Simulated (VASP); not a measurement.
# Hf2S (P1) in VASP: further runs

Runs on Hf2S. Level: r2SCAN. Tasks: single point.

Everything below comes from runs of VASP 6.6.1. Logs are shortened: lines on timing, memory, paths and dates and some standing lists are left out, and cuts for length are marked.

## 1. The cell of the first run

The typed cell holds 6 atoms: a = 3.436 Å, b = 3.394 Å, c = 11.775 Å, α = 91.09°, β = 89.83°, γ = 121.41°.

## 2. Single point, r2SCAN

POSCAR

```
Hf2S
1.0
    3.4363369330     -0.0295454132      0.0047996584
   -1.7437555449      2.9111112440     -0.0324451211
    0.0166671570     -0.1204750172     11.7742048565
Hf S
4 2
Direct
    0.6680408400      0.3663716988      0.9160993444
    0.3010096856      0.6583517534      0.3936002632
    0.6361825309      0.3260735861      0.5951790886
    0.3706958420      0.6491595811      0.1036139297
    0.0591749787      0.0764440588      0.7478606732
    0.0184483519      0.0445396279      0.2424355341
```

INCAR.step1

```
PREC = Accurate ; ENCUT = 520
ISMEAR = 0 ; SIGMA = 0.1
LREAL = False ; LASPH = True
NELM = 80 ; NBANDS = 35
GGA = PE ; ALGO = Normal
EDIFF = 1E-4 ; LWAVE = True
LCHARG = False
```

INCAR.step2

```
PREC = Accurate ; ENCUT = 520
EDIFF = 1E-6 ; ISMEAR = 0
SIGMA = 0.1 ; LREAL = False
LASPH = True ; NELM = 80
ALGO = Normal ; ISIF = 2
LWAVE = False ; LCHARG = False
METAGGA = R2SCAN ; LMIXTAU = True
NBANDS = 35 ; ISTART = 1
```

KPOINTS

```
Automatic mesh
0
Gamma
  8 8 2
```

Potentials or basis: VASP PAW PBE potentials, release 64 (Hf_pv, S).

Launch:

```sh
$ cat potpaw_PBE.64/Hf_pv/POTCAR potpaw_PBE.64/S/POTCAR > POTCAR
$ cp INCAR.step1 INCAR
$ mpirun -np 1 vasp_std > vasp.out
$ cp INCAR.step2 INCAR
$ mpirun -np 1 vasp_std > vasp.out
```

OUTCAR:

```text
PREC = Accurate
   ENCUT = 520
   EDIFF = 1E-6
   ISMEAR = 0
   LREAL = False
   LASPH = True
   NELM = 80
   ISIF = 2
   METAGGA = R2SCAN
   ISTART = 1

 ion  position               nearest neighbor table
   1  0.668  0.366  0.916-   5 2.66   4 2.79   5 2.83   5 2.89   4 3.03   4 3.07   3 3.78
   2  0.301  0.658  0.394-   6 2.49   6 2.69   6 2.77   3 3.03   3 3.08   3 3.12   4 3.42
   3  0.636  0.326  0.595-   5 2.48   5 2.72   5 2.79   2 3.03   2 3.08   2 3.12   1 3.78
   4  0.371  0.649  0.104-   6 2.42   6 2.50   6 2.75   1 2.79   1 3.03   1 3.07   2 3.42
   5  0.059  0.076  0.748-   3 2.48   1 2.66   3 2.72   3 2.79   1 2.83   1 2.89
   6  0.018  0.045  0.242-   4 2.42   2 2.49   4 2.50   2 2.69   4 2.75   2 2.77

  LATTYP: Found a triclinic cell.
 ALAT       =     3.3420080287
 B/A-ratio  =     1.7560070741
 C/A-ratio  =     3.5232808815
 COS(alpha) =     0.0076279480
 COS(beta)  =     0.0163767099
 COS(gamma) =     0.8616803347

  Lattice vectors:

 A1 = (   1.6925813881,   2.8815658308,  -0.0276454627)
 A2 = (   5.1289183211,   2.8520204176,  -0.0228458043)
 A3 = (  -0.0166671570,   0.1204750172, -11.7742048565)

Analysis of symmetry for initial positions (statically):
=====================================================================
 Subroutine PRICEL returns:
 Original cell was already a primitive cell.

 Routine SETGRP: Setting up the symmetry group for a
 triclinic supercell.

 Subroutine GETGRP returns: Found  1 space group operations
 (whereof  1 operations were pure point group operations)
 out of a pool of  2 trial point group operations.

The static configuration has the point symmetry C_1 .

Analysis of symmetry for dynamics (positions and initial velocities):
=====================================================================
 Subroutine PRICEL returns:
 Original cell was already a primitive cell.

 Routine SETGRP: Setting up the symmetry group for a
 triclinic supercell.

 Subroutine GETGRP returns: Found  1 space group operations
 (whereof  1 operations were pure point group operations)
 out of a pool of  2 trial point group operations.

The dynamic configuration has the point symmetry C_1 .

 Subroutine INISYM returns: Found  1 space group operations
 (whereof  1 operations are pure point group operations),
 and found     1 'primitive' translations

----------------------------------------------------------------------------------------

                                     Primitive cell

  volume of cell :     117.1647

  direct lattice vectors                    reciprocal lattice vectors
     3.436336933 -0.029545413  0.004799658     0.292512245  0.175230194  0.001378905
    -1.743755545  2.911111244 -0.032445121     0.002964165  0.345326304  0.003529222
     0.016667157 -0.120475017 11.774204857    -0.000111072  0.000880154  0.084940588

  length of vectors
     3.436467297  3.393568146 11.774832994     0.340985242  0.345357058  0.084945221

  position of ions in fractional coordinates (direct lattice)
     0.668040840  0.366371699  0.916099344
     0.301009686  0.658351753  0.393600263
     0.636182531  0.326073586  0.595179089
     0.370695842  0.649159581  0.103613930
     0.059174979  0.076444059  0.747860673
     0.018448352  0.044539628  0.242435534

  ion indices of the primitive-cell ions
   primitive index   ion index
                 1           1
                 2           2
                 3           3
                 4           4
                 5           5
                 6           6

----------------------------------------------------------------------------------------

 KPOINTS: Automatic mesh

Automatic generation of k-mesh.
 Grid dimensions read from file:
 generate k-points for:    8    8    2

 Generating k-lattice:

  Cartesian coordinates                     Fractional coordinates (reciprocal lattice)
     0.036564031  0.021903774  0.000172363     0.125000000 -0.000000000  0.000000000
     0.000370521  0.043165788  0.000441153     0.000000000  0.125000000  0.000000000
    -0.000055536  0.000440077  0.042470294     0.000000000  0.000000000  0.500000000

  Length of vectors
     0.042623155  0.043169632  0.042472610

  Shift w.r.t. Gamma in fractional coordinates (k-lattice)
     0.000000000  0.000000000  0.000000000

 Subroutine IBZKPT returns following result:
 ===========================================

 Found     68 irreducible k-points:

 Following reciprocal coordinates:
            Coordinates               Weight
  0.000000  0.000000  0.000000      1.000000
  0.125000  0.000000 -0.000000      2.000000
  0.250000  0.000000 -0.000000      2.000000
  0.375000  0.000000 -0.000000      2.000000
  0.500000  0.000000 -0.000000      1.000000
 -0.000000  0.125000  0.000000      2.000000
[... 16 lines left out ...]
  0.125000  0.375000  0.000000      2.000000
  0.250000  0.375000  0.000000      2.000000
 [... further k-points ...]
   k-points           NKPTS =     68   k-points in BZ     NKDIM =     68   number of bands    NBANDS=     35
   number of dos      NEDOS =    301   number of ions     NIONS =      6
   total plane-waves  NPLWV =  70560
   dimension x,y,z NGX =    28 NGY =   28 NGZ =   90
   dimension x,y,z NGXF=    56 NGYF=   56 NGZF=  180
   ions per type =               4   2
   NGX,Y,Z   is equivalent  to a cutoff of  13.55, 13.72, 12.71 a.u.
   NGXF,Y,Z  is equivalent  to a cutoff of  27.09, 27.43, 25.41 a.u.
 SYSTEM =  unknown system
   PREC   = accura    normal or accurate (medium, high low for compatibility)
   ISTART =      1    job   : 0-new  1-cont  2-samecut
   ICHARG =      0    charge: 1-file 2-atom 10-const
   ISPIN  =      1    spin polarized calculation?
   LNONCOLLINEAR =      F non collinear calculations
   LSORBIT =      F    spin-orbit coupling
   LASPH  =      T    aspherical Exc in radial PAW
   ENCUT  =  520.0 eV  38.22 Ry    6.18 a.u.   6.39  6.31 21.89*2*pi/ulx,y,z
   NELM   =     80;   NELMIN=  2; NELMDL=  0     # of ELM steps
   EDIFF  = 0.1E-05   stopping-criterion for ELM
   LREAL  =      F    real-space projection
   EDIFFG = 0.1E-04   stopping-criterion for IOM
   NSW    =      0    number of steps for IOM
   IBRION =     -1    ionic relax: 0-MD 1-quasi-New 2-CG
   NFREE  =      0    steps in history (QN), initial steepest desc. (CG)
   ISIF   =      2    stress and relaxation
   ISYM   =      2    0-nonsym 1-usesym 2-fastsym
   POTIM  = 0.5000    time-step for ionic-motion
   TEBEG  =    0.0;   TEEND  =   0.0 temperature during run
   PSTRESS=    0.0 pullay stress
   NELECT =      52.0000    total number of electrons
   NUPDOWN=      -1.0000    fix difference up-down
   EMIN   =  10.00;   EMAX   =-10.00  energy-range for DOS
   EFERMI =   0.00;   METHOD = LEGACY
   ISMEAR =     0;   SIGMA  =   0.10  broadening in eV -4-tet -1-fermi 0-gaus
   EFERMI_NEDOS =   21; number of points for ismear=-14 and -15
   IALGO  =     38    algorithm
   IMIX   =      4    mixing-type and parameters
     AMIX     =   0.40;   BMIX     =  1.00
     AMIX_MAG =   1.60;   BMIX_MAG =  1.00
  volume/ion in A,a.u.               =      19.53       131.78
  Fermi-wavevector in a.u.,A,eV,Ry     =   1.248754  2.359804 21.216754  1.559387
  Thomas-Fermi vector in A             =   2.382826
   LORBIT       =      0    0 simple, 1 ext, 2 COOP (PROOUT), +10 PAW based schemes
   METAGGA = R2SCAN    functional components
   LHFCALC =     F    Hartree Fock is set to
   AEXX    =    0.0000 exact exchange contribution
   IVDW    =     0    specifies the selected vdW correction
   LEPSILON=     F    determine dielectric tensor
   LRPA    =     F    only Hartree local field effects (RPA)
 non-spin polarized calculation
 Gauss-broadening in eV      SIGMA  =   0.10
  energy-cutoff  :      520.00
  volume of cell :      117.16
 maximum number of plane-waves:      3178
 NGX is ok and might be reduce to    28
   NGX = 13   NGY = 13   NGZ = 43

 number of electron      51.9999998 magnetization

 Free energy of the ion-electron system (eV)
  ---------------------------------------------------
  ext. energy  EPLUGINS =         0.00000000
  ---------------------------------------------------
  free energy    TOTEN  =      -202.87431129 eV

  energy without entropy =     -202.86076664  energy(sigma->0) =     -202.86753896

 E-fermi :   6.3829     XC(G=0): -12.0473

 val. band max:        6.3755014179   @ k =   0.2500   0.3750   0.0000
 cond. band min:       6.3887689017   @ k =  -0.2500   0.2500  -0.0000
 fundamental gap:      0.0132674838
 Fermi energy:         6.3829415236

 k-point     1 :       0.0000    0.0000    0.0000
  band No.  band energies     occupation
      1     -26.3090      2.00000
      2     -26.2143      2.00000
      3     -25.8199      2.00000
      4     -25.7943      2.00000
      5     -25.7730      2.00000
      6     -25.7671      2.00000
[... 27 lines left out ...]
     34       8.6925      0.00000
     35       9.0220      0.00000

 k-point     2 :       0.1250    0.0000   -0.0000
  band No.  band energies     occupation
      1     -26.2915      2.00000
      2     -26.2004      2.00000
      3     -25.8916      2.00000
      4     -25.8215      2.00000
      5     -25.8033      2.00000
      6     -25.7626      2.00000
[... 27 lines left out ...]
     34       8.7471      0.00000
     35       9.1173      0.00000

 k-point     3 :       0.2500    0.0000   -0.0000
  band No.  band energies     occupation
      1     -26.2557      2.00000
      2     -26.1718      2.00000
      3     -26.0202      2.00000
      4     -25.9542      2.00000
      5     -25.8470      2.00000
      6     -25.8335      2.00000
[... 27 lines left out ...]
     34       9.2334      0.00000
     35       9.3390      0.00000

 k-point     4 :       0.3750    0.0000   -0.0000
  band No.  band energies     occupation
      1     -26.2397      2.00000
      2     -26.1664      2.00000
      3     -26.1366      2.00000
      4     -26.0793      2.00000
      5     -25.9011      2.00000
      6     -25.8736      2.00000
[... 27 lines left out ...]
     34       9.8865      0.00000
     35      10.1504      0.00000

 k-point     5 :       0.5000    0.0000   -0.0000
  band No.  band energies     occupation
      1     -26.2432      2.00000
      2     -26.1901      2.00000
      3     -26.1718      2.00000
      4     -26.1280      2.00000
      5     -25.8953      2.00000
      6     -25.8854      2.00000
[... 638 lines left out ...]
 k-point    22 :      -0.0000    0.3750   -0.0000
  band No.  band energies     occupation
      1     -26.2324      2.00000
      2     -26.1709      2.00000
      3     -26.1298      2.00000
      4     -26.0747      2.00000
      5     -25.8977      2.00000
      6     -25.8891      2.00000
[... 27 lines left out ...]
     34       9.6784      0.00000
     35      10.1503      0.00000

 k-point    23 :       0.1250    0.3750    0.0000
  band No.  band energies     occupation
      1     -26.2233      2.00000
      2     -26.1813      2.00000
      3     -26.1428      2.00000
      4     -26.0982      2.00000
      5     -25.9556      2.00000
      6     -25.9126      2.00000
[... 27 lines left out ...]
     34      10.1881      0.00000
     35      10.8584      0.00000

 k-point    24 :       0.2500    0.3750    0.0000
  band No.  band energies     occupation
      1     -26.2159      2.00000
      2     -26.1531      2.00000
      3     -26.1157      2.00000
      4     -26.0651      2.00000
      5     -26.0337      2.00000
      6     -25.9825      2.00000
[... 27 lines left out ...]
     34      10.2439      0.00000
     35      10.4875      0.00000

 [... further k-points ...]

------------------------ aborting loop because EDIFF is reached ----------------------------------------

  FORCE on cell =-STRESS in cart. coord.  units (eV):
  Direction    XX          YY          ZZ          XY          YZ          ZX
  --------------------------------------------------------------------------------------
  -------------------------------------------------------------------------------------
  Total       -1.4496363      1.2130207      2.1948488      1.1472310      1.1519238     -1.1936476
  in kB      -19.8231567     16.5875399     30.0136195     15.6878940     15.7520657    -16.3226211
  external PRESSURE =       8.9260009 kB  Pullay stress =       0.0000000 kB

 VOLUME and BASIS-vectors are now :
 -----------------------------------------------------------------------------
  energy-cutoff  :      520.00
  volume of cell :      117.16
      direct lattice vectors                 reciprocal lattice vectors
     3.436336933 -0.029545413  0.004799658     0.292512245  0.175230194  0.001378905
    -1.743755545  2.911111244 -0.032445121     0.002964165  0.345326304  0.003529222
     0.016667157 -0.120475017 11.774204857    -0.000111072  0.000880154  0.084940588

 POSITION                                       TOTAL-FORCE (eV/Angst)
 -----------------------------------------------------------------------------------
      1.67202      0.93644     10.77766         0.975748     -0.196737     -2.320406
     -0.10707      1.86022      4.61441         0.280010      0.634452      0.537018
      1.62746      0.85874      7.00023         0.689210      0.857593      0.064122
      0.14359      1.86634      1.20069        -1.348186      1.345481     -0.237940
      0.08251      0.13069      8.80327        -1.018100     -0.954019      0.733071
     -0.01023      0.09991      2.85313         0.421319     -1.686771      1.224134
 -----------------------------------------------------------------------------------
    total drift:                                0.000034      0.000231      0.000110

  FREE ENERGIE OF THE ION-ELECTRON SYSTEM (eV)
  ---------------------------------------------------
  free  energy   TOTEN  =      -202.8743112859 eV

  energy  without entropy=     -202.8607666430  energy(sigma->0) =     -202.86753896
```

It took 12 min on 1 thread of Intel Xeon Platinum 8488C (Sapphire Rapids), shared host; peak memory 0.41 GiB.

Results:

```yaml
Free_energy: -202.8743 eV
Pressure: 0.9 GPa
Largest_force: 2.525 eV/Å
Band_gap_on_the_k_mesh: zero (bands 26 and 27 overlap by 0.61 eV)
```

Forces in eV/Å, atoms in the order of the input:
```
Hf   0.976 -0.197 -2.320
Hf   0.280  0.634  0.537
Hf   0.689  0.858  0.064
Hf  -1.348  1.345 -0.238
S   -1.018 -0.954  0.733
S    0.421 -1.687  1.224
```

Levels at points of the mesh, in eV from the Fermi level:
```
           k point  band 22  band 23  band 24  band 25  band 26  band 27  band 28  band 29  band 30  band 31
(0.00, 0.00, 0.00)    -2.79    -2.01    -0.84    -0.11     0.24     0.50     0.62     0.72     0.86     1.08
(0.50, 0.00, 0.00)    -2.53    -2.14    -1.60    -1.56    -1.16    -0.28     0.87     1.27     2.38     3.17
(0.00, 0.50, 0.00)    -2.54    -1.95    -1.66    -1.48    -1.05    -0.36     0.63     1.36     2.34     2.77
(0.50, 0.50, 0.00)    -2.47    -1.98    -1.63    -1.48    -1.04    -0.30     0.88     0.97     2.25     3.13
(0.00, 0.00, 0.50)    -2.81    -1.77    -1.21     0.08     0.18     0.56     0.62     0.79     1.11     1.55
(0.50, 0.00, 0.50)    -2.49    -2.04    -1.92    -1.42    -1.25     0.13     0.61     1.39     1.75     3.37
(0.00, 0.50, 0.50)    -2.50    -2.00    -1.91    -1.40    -1.13     0.27     0.41     1.22     1.66     3.08
(0.50, 0.50, 0.50)    -2.36    -1.97    -1.78    -1.40    -1.20     0.09     0.46     1.45     1.55     3.23
```

Caveat: the PAW data sets were made with another functional, which shifts forces and pressure a little; spin-orbit coupling is left out, which moves the levels of the heavy elements.

## 3. Single point, r2SCAN (atoms moved at random and the cell strained at random)

POSCAR is that of step 2.

INCAR.step1

```
PREC = Accurate ; ENCUT = 520
ISMEAR = 0 ; SIGMA = 0.1
LREAL = F ; LASPH = T
NELM = 100 ; NBANDS = 35
GGA = PE ; ALGO = Normal
EDIFF = 1E-4 ; LWAVE = T
LCHARG = F ; KPAR = 4
```

INCAR.step2

```
PREC = Accurate ; ENCUT = 520
EDIFF = 1E-6 ; ISMEAR = 0
SIGMA = 0.1 ; LREAL = F
LASPH = T ; NELM = 100
ALGO = Normal ; ISIF = 2
LWAVE = F ; LCHARG = T
METAGGA = R2SCAN ; LMIXTAU = T
LVHAR = T ; NBANDS = 35
ISTART = 1 ; KPAR = 4
```

KPOINTS

```
regular mesh
0
Gamma
  10 10 4
```

Potentials or basis: VASP PAW PBE potentials, release 64 (Hf_pv, S).

Launch:

```sh
$ cat potpaw_PBE.64/Hf_pv/POTCAR potpaw_PBE.64/S/POTCAR > POTCAR
$ cp INCAR.step1 INCAR
$ mpirun -np 4 vasp_std > vasp.out
$ cp INCAR.step2 INCAR
$ mpirun -np 4 vasp_std > vasp.out
```

Run time: 24 min. Hardware: 4 MPI ranks of Oxide Virtual Turin-like, shared host; peak memory 0.73 GiB.

The run converged. Its results:

| Item | Value |
| --- | --- |
| Free energy | -202.8662 eV |
| Pressure | 0.9 GPa |
| Largest force | 2.531 eV/Å |
| Band gap on the k mesh | zero (bands 26 and 27 overlap by 0.65 eV) |

Forces on the atoms (eV/Å):
```
Hf   0.977 -0.205 -2.326
Hf   0.273  0.640  0.562
Hf   0.701  0.847  0.032
Hf  -1.344  1.345 -0.227
S   -1.026 -0.938  0.742
S    0.420 -1.689  1.217
```

Stress tensor (GPa, compression positive):
```
-2.16  1.54 -1.59
 1.54  1.84  1.57
-1.59  1.57  3.06
```

Levels at points of the mesh, in eV from the Fermi level:
| k point | band 23 | band 24 | band 25 | band 26 | band 27 | band 28 | band 29 | band 30 |
| --- | --- | --- | --- | --- | --- | --- | --- | --- |
| (0.00, 0.00, 0.00) | -2.01 | -0.85 | -0.12 | 0.23 | 0.50 | 0.61 | 0.72 | 0.86 |
| (0.50, 0.00, 0.00) | -2.15 | -1.60 | -1.56 | -1.16 | -0.28 | 0.86 | 1.27 | 2.38 |
| (0.00, 0.50, 0.00) | -1.96 | -1.66 | -1.49 | -1.05 | -0.36 | 0.63 | 1.36 | 2.33 |
| (0.50, 0.50, 0.00) | -1.98 | -1.63 | -1.48 | -1.04 | -0.30 | 0.88 | 0.96 | 2.25 |
| (0.00, 0.00, 0.50) | -1.77 | -1.21 | 0.08 | 0.17 | 0.56 | 0.61 | 0.79 | 1.11 |
| (0.50, 0.00, 0.50) | -2.05 | -1.93 | -1.43 | -1.26 | 0.13 | 0.61 | 1.39 | 1.74 |
| (0.00, 0.50, 0.50) | -2.01 | -1.92 | -1.41 | -1.13 | 0.26 | 0.40 | 1.22 | 1.65 |
| (0.50, 0.50, 0.50) | -1.97 | -1.79 | -1.40 | -1.21 | 0.08 | 0.46 | 1.45 | 1.54 |

Caveat: the cell differs from its parent crystal (atoms moved at random and the cell strained at random); the stress differs along the axes, from -2 to 3 GPa; the PAW data sets were made with another functional, which shifts forces and pressure a little; spin-orbit coupling is left out, which moves the levels of the heavy elements.
